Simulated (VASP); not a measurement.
# LaAl15N15 (a cell with a defect) in VASP: further runs

Runs on LaAl15N15 (a cell with a defect). Level: PBE. Tasks: single point.

All numbers are computed with VASP 6.6.1; they aren't measurements. Logs are shortened: lines on timing, memory, paths and dates and some standing lists are left out, and cuts for length are marked.

## (1) The cell of the first run

The cell holds a defect, 31 atoms: a = 6.260 Å, b = 6.260 Å, c = 10.035 Å, α = 90.00°, β = 90.00°, γ = 120.00°.

## (2) Single point, PBE, collinear spin

Contents of INCAR:

```
SYSTEM = LaAl15N15
  PREC = Accurate
  ENCUT = 520
  EDIFF = 1E-6
  ISMEAR = -1
  SIGMA = 0.01
  LREAL = Auto
  LASPH = .True.
  NELM = 200
  ALGO = Normal
  ISIF = 2
  LWAVE = .False.
  LCHARG = .False.
  ISPIN = 2
  MAGMOM = 0.02 0 0 0 0.01 0 0 0 0.01 0 0 0 0 0 0 0.07 0.02 0 -0.01 0 0.01 0.01 0.03 0 0.01 0.01 0.03 0 0.01 0.01 0.01
  LORBIT = 11
  NUPDOWN = 1.0
  LMAXMIX = 6
  GGA = PE
  NBANDS = 90
  GGA_COMPAT = .False.
```

Contents of KPOINTS:

```
regular mesh
0
Gamma
  1 1 1
  0 0 0
```

Contents of POSCAR:

```
LaAl15N15
1.0
    6.2595139102      0.0000000601      0.0000000000
   -3.1297570100      5.4208980298      0.0000000000
    0.0000000000      0.0000000000     10.0348065900
Al La N
15 1 15
Direct
    0.3338432596      0.1663765079      0.2284419667
    0.3404762376      0.1598857143      0.7547666914
    0.1682818055      0.3321351481      0.9823280657
    0.3359324670      0.6769807540      0.2364456793
    0.1841424847      0.8536745716      0.5029107631
    0.3389709470      0.6687609286      0.7608624096
    0.1638493758      0.8297435810      0.9969834105
    0.8234706786      0.1644572090      0.2364702401
    0.6467906442      0.3161641224      0.5029913471
    0.8316606631      0.1613970471      0.7608772681
    0.6705836291      0.3364494235      0.9969840730
    0.8328720925      0.6673706370      0.2497003685
    0.6637888612      0.8367284957      0.4965168127
    0.8364624878      0.6639005324      0.7462775974
    0.6701330759      0.8302590453      1.0012197794
    0.1733001259      0.3274676483      0.4877698752
    0.1639781427      0.3364856823      0.1934498122
    0.3394022265      0.1609149613      0.9487979374
    0.1701549544      0.3302536932      0.7440399714
    0.3508165323      0.7151059191      0.4271669295
    0.1595335203      0.8317395922      0.1854939184
    0.3406628190      0.6740481117      0.9507188459
    0.1701469282      0.8253383163      0.6958325173
    0.7856422694      0.1497544425      0.4272312908
    0.6684991639      0.3406701592      0.1855261008
    0.8263841219      0.1597247370      0.9507356610
    0.6750503401      0.3301885557      0.6959030364
    0.8322941142      0.6678079097      0.4458425349
    0.6695362971      0.8308731437      0.1892710766
    0.8337348670      0.6665778413      0.9367342987
    0.6675166473      0.8328517299      0.6888545697
```

Potentials or basis: VASP PAW PBE potentials, release 64 (Al, La, N).

Launch:

```sh
$ cat potpaw_PBE.64/Al/POTCAR potpaw_PBE.64/La/POTCAR potpaw_PBE.64/N/POTCAR > POTCAR
$ mpirun -np 1 vasp_gam > vasp.out
```

OUTCAR:

```text
SYSTEM = LaAl15N15
   PREC = Accurate
   ENCUT = 520
   EDIFF = 1E-6
   ISMEAR = -1
   LREAL = Auto
   LASPH = .True.
   NELM = 200
   ISIF = 2
   ISPIN = 2
   LORBIT = 11
   NUPDOWN = 1.0
   GGA = PE

 ion  position               nearest neighbor table
   1  0.334  0.166  0.228-  21 1.87  25 1.87  17 1.88   7 2.95  11 2.95   3 3.05   4 3.07   8 3.07
                            16 3.13  12 3.14  12 3.14   8 3.19   4 3.19   5 3.23   9 3.24
   2  0.340  0.160  0.755-  19 1.85  27 1.91  23 1.91  18 1.95   3 2.95  11 3.02   7 3.02   9 3.02
                             5 3.02   6 3.07  10 3.07  14 3.13  14 3.13  10 3.19   6 3.19  16 3.24
   3  0.168  0.332  0.982-  26 1.88  22 1.88  18 1.89  17 2.12  19 2.39  10 2.88   6 2.88   2 2.95
                             1 3.05   7 3.13  11 3.13  11 3.13   7 3.13  15 3.14  15 3.14   4 3.16
   4  0.336  0.677  0.236-  21 1.87  29 1.87  17 1.90  20 1.93  15 2.98   7 2.98   8 3.05   1 3.07
                            12 3.12  12 3.14  16 3.16  13 3.16   3 3.16   1 3.19   8 3.21   5 3.21
   5  0.184  0.854  0.503-  20 1.82  23 1.94  28 1.99   9 2.90  16 3.00   2 3.02  13 3.06  14 3.09
                            12 3.18   6 3.18  13 3.21   4 3.21   1 3.23  16 3.26   9 3.36
   6  0.339  0.669  0.761-  19 1.84  23 1.88  22 1.91  31 1.92   3 2.88   7 2.99  15 3.01   2 3.07
                            10 3.08  14 3.13  14 3.13  10 3.18   5 3.18  13 3.18   2 3.19  16 3.31
   7  0.164  0.830  0.997-  18 1.86  22 1.86  30 1.89  21 1.89   1 2.95   4 2.98   6 2.99   2 3.02
                            14 3.08  11 3.09  15 3.09  12 3.11   3 3.13   3 3.13  15 3.17  11 3.17
   8  0.823  0.164  0.236-  25 1.87  29 1.87  17 1.90  24 1.93  15 2.98  11 2.98   4 3.05   1 3.07
                            12 3.12  12 3.14  16 3.16  13 3.16   3 3.16   1 3.19   4 3.21   9 3.21
   9  0.647  0.316  0.503-  24 1.82  27 1.94  28 1.99   5 2.90  16 3.00   2 3.02  13 3.06  14 3.09
                            12 3.18  10 3.18  13 3.21   8 3.21   1 3.24  16 3.26   5 3.36
  10  0.832  0.161  0.761-  19 1.84  27 1.88  26 1.91  31 1.92   3 2.88  11 2.99  15 3.01   2 3.07
                             6 3.08  14 3.13  14 3.13   6 3.18   9 3.18  13 3.18   2 3.19  16 3.31
  11  0.671  0.336  0.997-  18 1.86  26 1.86  30 1.89  25 1.89   1 2.95   8 2.98  10 2.99   2 3.02
                            14 3.08   7 3.09  15 3.09  12 3.11   3 3.13   3 3.13  15 3.17   7 3.17
  12  0.833  0.667  0.250-  29 1.87  21 1.88  25 1.88  28 1.97  15 3.06  13 3.08  11 3.11   7 3.11
                             8 3.12   4 3.12   1 3.14   1 3.14   4 3.14   8 3.14   5 3.18   9 3.18
  13  0.664  0.837  0.497-  24 1.85  20 1.85  28 1.90  31 1.93   9 3.06   5 3.06  12 3.08  14 3.13
                            16 3.13  16 3.13   8 3.16   4 3.16  10 3.18   6 3.18   5 3.21   9 3.21
  14  0.836  0.664  0.746-  27 1.88  23 1.88  30 1.91  31 1.92   7 3.08  11 3.08   9 3.09   5 3.09
                            13 3.13  15 3.13   2 3.13   2 3.13  10 3.13   6 3.13   6 3.13  10 3.13
  15  0.670  0.830  0.001-  26 1.86  22 1.86  29 1.89  30 1.89   4 2.98   8 2.98  10 3.01   6 3.01
                            12 3.06   7 3.09  11 3.09  14 3.13   3 3.14   3 3.14  11 3.17   7 3.17
  16  0.173  0.327  0.488-  24 2.19  20 2.19  19 2.57   9 3.00   5 3.00  13 3.13   1 3.13  13 3.13
                             4 3.16   8 3.16   2 3.24   5 3.26   9 3.26   6 3.31  10 3.31
  17  0.164  0.336  0.193-   1 1.88   4 1.90   8 1.90   3 2.12
  18  0.339  0.161  0.949-   7 1.86  11 1.86   3 1.89   2 1.95
  19  0.170  0.330  0.744-  10 1.84   6 1.84   2 1.85   3 2.39  16 2.57
  20  0.351  0.715  0.427-   5 1.82  13 1.85   4 1.93  16 2.19
  21  0.160  0.832  0.185-   1 1.87   4 1.87  12 1.88   7 1.89
  22  0.341  0.674  0.951-  15 1.86   7 1.86   3 1.88   6 1.91
  23  0.170  0.825  0.696-  14 1.88   6 1.88   2 1.91   5 1.94
  24  0.786  0.150  0.427-   9 1.82  13 1.85   8 1.93  16 2.19
  25  0.668  0.341  0.186-   1 1.87   8 1.87  12 1.88  11 1.89
  26  0.826  0.160  0.951-  15 1.86  11 1.86   3 1.88  10 1.91
  27  0.675  0.330  0.696-  14 1.88  10 1.88   2 1.91   9 1.94
  28  0.832  0.668  0.446-  13 1.90  12 1.97   9 1.99   5 1.99
  29  0.670  0.831  0.189-   8 1.87   4 1.87  12 1.87  15 1.89
  30  0.834  0.667  0.937-  15 1.89   7 1.89  11 1.89  14 1.91
  31  0.668  0.833  0.689-  14 1.92   6 1.92  10 1.92  13 1.93

  LATTYP: Found a hexagonal cell.
 ALAT       =     6.2595139102
 C/A-ratio  =     1.6031287308

  Lattice vectors:

 A1 = (   6.2595139102,   0.0000000601,   0.0000000000)
 A2 = (  -3.1297570100,   5.4208980298,   0.0000000000)
 A3 = (   0.0000000000,   0.0000000000,  10.0348065900)

Analysis of symmetry for initial positions (statically):
=====================================================================
 Subroutine PRICEL returns:
 Original cell was already a primitive cell.

 Routine SETGRP: Setting up the symmetry group for a
 hexagonal supercell.

 Subroutine GETGRP returns: Found  1 space group operations
 (whereof  1 operations were pure point group operations)
 out of a pool of 24 trial point group operations.

The static configuration has the point symmetry C_1 .

Analysis of symmetry for dynamics (positions and initial velocities):
=====================================================================
 Subroutine PRICEL returns:
 Original cell was already a primitive cell.

 Routine SETGRP: Setting up the symmetry group for a
[... 148 lines left out ...]
   ISPIN  =      2    spin polarized calculation?
   LNONCOLLINEAR =      F non collinear calculations
   LSORBIT =      F    spin-orbit coupling
   LASPH  =      T    aspherical Exc in radial PAW
   ENCUT  =  520.0 eV  38.22 Ry    6.18 a.u.  11.64 11.64 18.66*2*pi/ulx,y,z
   NELM   =    200;   NELMIN=  2; NELMDL= -5     # of ELM steps
   EDIFF  = 0.1E-05   stopping-criterion for ELM
   LREAL  =      T    real-space projection
   EDIFFG = 0.1E-04   stopping-criterion for IOM
   NSW    =      0    number of steps for IOM
   IBRION =     -1    ionic relax: 0-MD 1-quasi-New 2-CG
   NFREE  =      0    steps in history (QN), initial steepest desc. (CG)
   ISIF   =      2    stress and relaxation
   ISYM   =      2    0-nonsym 1-usesym 2-fastsym
   POTIM  = 0.5000    time-step for ionic-motion
   TEBEG  =    0.0;   TEEND  =   0.0 temperature during run
   PSTRESS=    0.0 pullay stress
   NELECT =     131.0000    total number of electrons
   NUPDOWN=       1.0000    fix difference up-down
   EMIN   =  10.00;   EMAX   =-10.00  energy-range for DOS
   EFERMI =   0.00;   METHOD = LEGACY
   ISMEAR =    -1;   SIGMA  =   0.01  broadening in eV -4-tet -1-fermi 0-gaus
   EFERMI_NEDOS =   21; number of points for ismear=-14 and -15
   IALGO  =     38    algorithm
   IMIX   =      4    mixing-type and parameters
     AMIX     =   0.40;   BMIX     =  1.00
     AMIX_MAG =   1.60;   BMIX_MAG =  1.00
  volume/ion in A,a.u.               =      10.98        74.12
  Fermi-wavevector in a.u.,A,eV,Ry     =   1.190671  2.250041 19.288933  1.417697
  Thomas-Fermi vector in A             =   2.326750
   LORBIT       =     11    0 simple, 1 ext, 2 COOP (PROOUT), +10 PAW based schemes
   GGA     = PE    functional components
   LHFCALC =     F    Hartree Fock is set to
   AEXX    =    0.0000 exact exchange contribution
   IVDW    =     0    specifies the selected vdW correction
   LEPSILON=     F    determine dielectric tensor
   LRPA    =     F    only Hartree local field effects (RPA)
 spin polarized calculation
  energy-cutoff  :      520.00
  volume of cell :      340.50
 maximum number of plane-waves:      4582
 NGX is ok and might be reduce to    48
   NGX = 23   NGY = 23   NGZ = 37

 number of electron     131.0000000 magnetization       0.9999764

 Free energy of the ion-electron system (eV)
  ---------------------------------------------------
  ext. energy  EPLUGINS =         0.00000000
  ---------------------------------------------------
  free energy    TOTEN  =      -216.22956296 eV

  energy without entropy =     -216.22956296  energy(sigma->0) =     -216.22956296

 E-fermi :   7.5397     XC(G=0): -10.8755

 val. band max:        8.8677944189   @ k =   0.0000   0.0000   0.0000
 cond. band min:       9.5362205791   @ k =   0.0000   0.0000   0.0000
 fundamental gap:      0.6684261602
 Fermi energy:         9.1778363751

 spin component 1

 k-point     1 :       0.0000    0.0000    0.0000
  band No.  band energies     occupation
      1     -23.2092      1.00000
      2      -8.9800      1.00000
      3      -8.6816      1.00000
      4      -8.5419      1.00000
      5      -7.9682      1.00000
      6      -7.3313      1.00000
[... 69 lines left out ...]
     76      11.9304      0.00000
     77      11.9872      0.00000
 Fermi energy:         7.5397354939

 spin component 2

 k-point     1 :       0.0000    0.0000    0.0000
  band No.  band energies     occupation
      1     -23.1290      1.00000
      2      -8.9547      1.00000
      3      -8.6281      1.00000
      4      -8.4833      1.00000
      5      -7.8919      1.00000
      6      -7.2694      1.00000
[... 69 lines left out ...]
     76      11.9501      0.00000
     77      12.0398      0.00000
 [bands above 77 left out]

------------------------ aborting loop because EDIFF is reached ----------------------------------------

  FORCE on cell =-STRESS in cart. coord.  units (eV):
  Direction    XX          YY          ZZ          XY          YZ          ZX
  --------------------------------------------------------------------------------------
  -------------------------------------------------------------------------------------
  Total       30.4069246     27.4953625      0.0601418     -2.5436812     -1.1951197      2.0766540
  in kB      143.0744959    129.3746464      0.2829870    -11.9688496     -5.6234277      9.7713341
  external PRESSURE =      90.9107098 kB  Pullay stress =       0.0000000 kB

 VOLUME and BASIS-vectors are now :
 -----------------------------------------------------------------------------
  energy-cutoff  :      520.00
  volume of cell :      340.50
      direct lattice vectors                 reciprocal lattice vectors
     6.259513910  0.000000060  0.000000000     0.159756813  0.092235641  0.000000000
    -3.129757010  5.420898030  0.000000000    -0.000000002  0.184471279  0.000000000
     0.000000000  0.000000000 10.034806590     0.000000000  0.000000000  0.099653141

 POSITION                                       TOTAL-FORCE (eV/Angst)
 -----------------------------------------------------------------------------------
      1.56898      0.90191      2.29237        -0.002963      0.003048      0.002745
      1.63081      0.86672      7.57394         0.004436     -0.003302      0.016433
      0.01386      1.80047      9.85747         0.006797     -0.002911      0.003840
     -0.01601      3.66984      2.37269         0.002725     -0.005153      0.005803
     -1.51915      4.62768      5.04661        -0.005985     -0.005850     -0.004218
      0.02873      3.62528      7.63511        -0.000272      0.006476      0.008774
[... 23 lines left out ...]
      3.13255      3.61345      9.39995         0.002138     -0.001456      0.006124
      1.57171      4.51480      6.91252         0.002930     -0.001559     -0.005924
 -----------------------------------------------------------------------------------
    total drift:                                0.008465     -0.002233      0.009354

  FREE ENERGIE OF THE ION-ELECTRON SYSTEM (eV)
  ---------------------------------------------------
  free  energy   TOTEN  =      -216.2295629616 eV

  energy  without entropy=     -216.2295629616  energy(sigma->0) =     -216.22956296

 total charge

# of ion       s       p       d       f       tot
--------------------------------------------------
    1        0.351   0.438   0.000   0.000   0.789
    2        0.338   0.445   0.000   0.000   0.783
    3        0.319   0.433   0.000   0.000   0.752
    4        0.337   0.450   0.000   0.000   0.787
    5        0.375   0.410   0.000   0.000   0.785
    6        0.347   0.455   0.000   0.000   0.802
[... 23 lines left out ...]
   30        1.200   2.687   0.000   0.000   3.887
   31        1.197   2.650   0.000   0.000   3.847
--------------------------------------------------
tot         25.425  52.353   1.096   0.264  79.138

 magnetization (x)

# of ion       s       p       d       f       tot
--------------------------------------------------
    1        0.017   0.028   0.000   0.000   0.045
    2        0.000   0.004   0.000   0.000   0.005
    3        0.000  -0.000   0.000   0.000   0.000
    4       -0.000  -0.000   0.000   0.000  -0.000
    5       -0.001   0.012   0.000   0.000   0.011
    6        0.000   0.003   0.000   0.000   0.003
[... 23 lines left out ...]
   30        0.000   0.009   0.000   0.000   0.009
   31        0.001   0.005   0.000   0.000   0.006
--------------------------------------------------
tot          0.042   0.154   0.143   0.026   0.364
```

Run time: 3.4 min. Hardware: 1 thread of Intel Xeon (Emerald Rapids), shared host; peak memory 0.57 GiB.

Results:

| Quantity | Value |
| --- | --- |
| Free energy | -216.2296 eV |
| Pressure | 9.1 GPa |
| Largest force | 0.034 eV/Å |
| Net moment | 1.00 μB per cell |
| Site moments | Al +0.04, +0.01, +0.00, -0.00 (each value once); La +0.17; N +0.02, +0.00, -0.01, -0.00, +0.01 (each value once) μB |
| Valence electrons inside the program's atomic spheres | Al 0.79, 0.78, 0.75, 0.80, 0.81 (each value once); La 9.06; N 3.84, 3.90, 3.88, 3.91, 3.87, 3.78, 3.89, 3.85 (each value once) |

Forces on the atoms (eV/Å):
```
Al  -0.003  0.003  0.003
Al   0.004 -0.003  0.016
Al   0.007 -0.003  0.004
Al   0.003 -0.005  0.006
Al  -0.006 -0.006 -0.004
Al   0.000  0.006  0.009
Al   0.005  0.006 -0.007
Al   0.005  0.001  0.008
Al   0.005  0.010 -0.004
Al  -0.006 -0.003  0.008
Al  -0.004 -0.008 -0.005
Al   0.002 -0.002  0.000
Al  -0.008  0.007 -0.012
Al   0.002 -0.002 -0.001
Al  -0.003  0.001  0.006
La  -0.020  0.008 -0.026
N    0.000 -0.001  0.007
N    0.006 -0.003  0.002
N   -0.004  0.003  0.000
N    0.019 -0.019  0.006
N   -0.002 -0.004  0.001
N   -0.006  0.001 -0.004
N   -0.006  0.005 -0.005
N    0.025 -0.009  0.005
N    0.003  0.005  0.000
N   -0.005  0.004 -0.005
N   -0.008  0.003 -0.007
N   -0.010  0.007  0.004
N    0.000  0.000 -0.004
N    0.002 -0.001  0.006
N    0.003 -0.002 -0.006
```

Caveat: the k points lie up to 1.16 Å⁻¹ apart, too coarse for converged energies, forces and pressures; spin-orbit coupling is left out, which moves the levels of the heavy elements; the total moment is fixed, so each spin has its own Fermi level and the state may be an excited one.

## (3) Single point, PBE

Contents of INCAR:

```
ALGO = Normal ; EDIFF = 1E-6
ENCUT = 520 ; GGA = PE
GGA_COMPAT = False ; ISIF = 2
ISMEAR = -1 ; LASPH = True
LCHARG = False ; LMAXMIX = 6
LREAL = Auto ; LWAVE = False
NBANDS = 86 ; NELECT = 128.0
NELM = 200 ; PREC = Accurate
SIGMA = 0.01
```

Contents of KPOINTS:

```
k-points
0
Gamma
  1 1 1
```

Contents of POSCAR:

```
LaAl15N15
1.0
    6.2595139102      0.0000000601      0.0000000000
   -3.1297570100      5.4208980298      0.0000000000
    0.0000000000      0.0000000000     10.0348065900
Al La N
15 1 15
Direct
    0.3289269022      0.1708304798      0.1736696784
    0.3312984898      0.1683393202      0.7690371943
    0.1555481782      0.3441411716      0.9893705873
    0.3346823736      0.6778035628      0.2386536796
    0.1492194498      0.7718369781      0.5149630395
    0.3379096038      0.6724922514      0.7588103507
    0.1541249735      0.8226865420      0.9978747130
    0.8219549209      0.1650624102      0.2386675269
    0.7280263143      0.3505428809      0.5150403117
    0.8271396553      0.1617252958      0.7588068586
    0.6770266180      0.3455773375      0.9978648383
    0.8306914009      0.6690588941      0.2468145417
    0.6633731406      0.8363473843      0.5022236500
    0.8263031915      0.6733807019      0.7495575686
    0.6645320352      0.8351779674      1.0014829656
    0.2089860281      0.2908030994      0.4795143085
    0.1610861753      0.3386618035      0.1938333553
    0.3303291895      0.1693721896      0.9669430892
    0.1650057562      0.3346349389      0.7263591664
    0.3483431335      0.6869403794      0.4326076426
    0.1591929440      0.8347526095      0.1901896571
    0.3342299708      0.6778325933      0.9469385823
    0.1695259840      0.8441869289      0.6930690228
    0.8128135830      0.1513960739      0.4326134373
    0.6650257124      0.3405538848      0.1901746883
    0.8218730163      0.1654666563      0.9469247827
    0.6554729512      0.3301202805      0.6930946471
    0.8357861722      0.6638992747      0.4471474751
    0.6667304695      0.8330297563      0.1925132814
    0.8301764212      0.6695354618      0.9367989404
    0.6625104011      0.8371372513      0.6908024196
```

Potentials or basis: VASP PAW PBE potentials, release 64 (Al, La, N).

Launch:

```sh
$ cat potpaw_PBE.64/Al/POTCAR potpaw_PBE.64/La/POTCAR potpaw_PBE.64/N/POTCAR > POTCAR
$ mpirun -np 1 vasp_gam > vasp.out
```

It took 2.7 min on 1 thread of Intel Xeon 8481C, shared host; peak memory 0.43 GiB.

The run converged. Its results:

```
Free energy   : -240.8625 eV
Largest force : 0.016 eV/Å
```

Forces in eV/Å, atoms in the order of the input:
```
Al  -0.001  0.002  0.012
Al  -0.001  0.002  0.001
Al   0.006 -0.003  0.000
Al  -0.002 -0.002  0.005
Al  -0.001 -0.002  0.002
Al   0.007  0.000 -0.004
Al   0.004  0.001  0.001
Al   0.000  0.004  0.005
Al  -0.003  0.001 -0.004
Al   0.008 -0.005 -0.003
Al   0.003 -0.003  0.000
Al   0.001 -0.004  0.002
Al  -0.006  0.005 -0.003
Al  -0.001  0.002  0.003
Al  -0.002  0.001 -0.011
La  -0.007  0.005 -0.007
N    0.009 -0.005  0.001
N    0.004 -0.002 -0.005
N    0.001  0.000 -0.009
N    0.005 -0.005  0.005
N   -0.005  0.005 -0.005
N   -0.001  0.003 -0.002
N   -0.002  0.006  0.012
N    0.008 -0.003  0.008
N   -0.010  0.001 -0.005
N   -0.004 -0.001 -0.001
N   -0.007  0.001  0.014
N   -0.004  0.003 -0.002
N    0.002 -0.002 -0.002
N    0.003 -0.002 -0.003
N   -0.001  0.000 -0.004
```

Levels at points of the mesh, in eV from the Fermi level:
```csv
k point,band 62,band 63,band 64,band 65,band 66,band 67
"(0.00, 0.00, 0.00)",-0.57,-0.49,-0.32,1.20,2.46,3.01
```

Caveat: the k points lie up to 1.16 Å⁻¹ apart, too coarse for converged energies, forces and pressures; the cell carries a net charge on a neutralising background, which shifts energy and pressure; the cell is charged against a uniform background, so pressure and absolute levels hang on convention; spin-orbit coupling is left out, which moves the levels of the heavy elements.
